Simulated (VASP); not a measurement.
Wanted: the native input for a VASP 6.6.1 run.

| Property | Result |
| --- | --- |
| Task | electric field gradients |
| Functional | r2SCAN |
| Potentials or basis | VASP PAW PBE potentials, release 64 (Hg_sv_GW, Pt_sv_GW) |
| Cutoff | 470 eV |
| k mesh | 12 × 12 × 10 |
| Occupations | fermi-dirac, width 0.05 eV |
| Spin | no spin polarisation |
| Dipole correction | no |
| Further INCAR settings | ALGO = Normal; EDIFF = 1e-08; NBANDS = 26 |

The system is HgPt.

```
Hg Pt
1.0
     2.69933    0.00000    0.00000
     0.00000    2.69933    0.00000
     0.00000    0.00000    3.47524
Hg Pt
1 1
Direct
  0.00000 0.00000 0.00000
  0.50000 0.50000 0.50000
```

These files were run (other wordings do the same):

POSCAR

```
HgPt
1.0
    2.6993326406      0.0000000000      0.0000000000
    0.0000000000      2.6993326406      0.0000000000
    0.0000000000      0.0000000000      3.4752431338
Hg Pt
1 1
Direct
    0.0000000000      0.0000000000      0.0000000000
    0.5000000000      0.5000000000      0.5000000000
```

INCAR.step1

```
PREC = Accurate
ENCUT = 470
ISMEAR = -1
SIGMA = 0.05
LREAL = False
LASPH = True
NELM = 120
NBANDS = 26
GGA = PE
ALGO = Normal
EDIFF = 1E-5
LWAVE = True
LCHARG = False
GGA_COMPAT = False
```

INCAR.step2

```
PREC = Accurate
ENCUT = 470
EDIFF = 1E-8
ISMEAR = -1
SIGMA = 0.05
LREAL = False
LASPH = True
NELM = 120
ALGO = Normal
ISIF = 2
LWAVE = False
LCHARG = False
METAGGA = R2SCAN
LMIXTAU = True
LEFG = True
NBANDS = 26
ISTART = 1
GGA_COMPAT = False
```

KPOINTS

```
Automatic mesh
0
Gamma
  12 12 10
```

Potentials or basis: VASP PAW PBE potentials, release 64 (Hg_sv_GW, Pt_sv_GW).

The run is started by

```sh
$ cat potpaw_PBE.64/Hg_sv_GW/POTCAR potpaw_PBE.64/Pt_sv_GW/POTCAR > POTCAR
$ cp INCAR.step1 INCAR
$ mpirun -np 1 vasp_std > vasp.out
$ cp INCAR.step2 INCAR
$ mpirun -np 1 vasp_std > vasp.out
```

Results of the run:

```json
{"Pressure": "129.5 GPa", "Band gap on the k mesh": "zero (bands 19 and 20 overlap by 6.12 eV)", "Largest electric field gradient by atom": "Hg -180.3; Pt +201.7 V/Å²"}
```

Caveat: the cell stands under pressure; without QUAD_EFG the Cq values of the log hold for a quadrupole moment of 1 mb, not for the nuclei; the PAW data sets were made with another functional, which shifts forces and pressure a little; spin-orbit coupling is left out, which moves the levels of the heavy elements.

Run time: 7 min on 1 thread of Intel(R) Xeon(R) Platinum 8259CL CPU @ 2.50GHz (Skylake/Cascade Lake), on a shared host, peak memory 0.24 GiB.
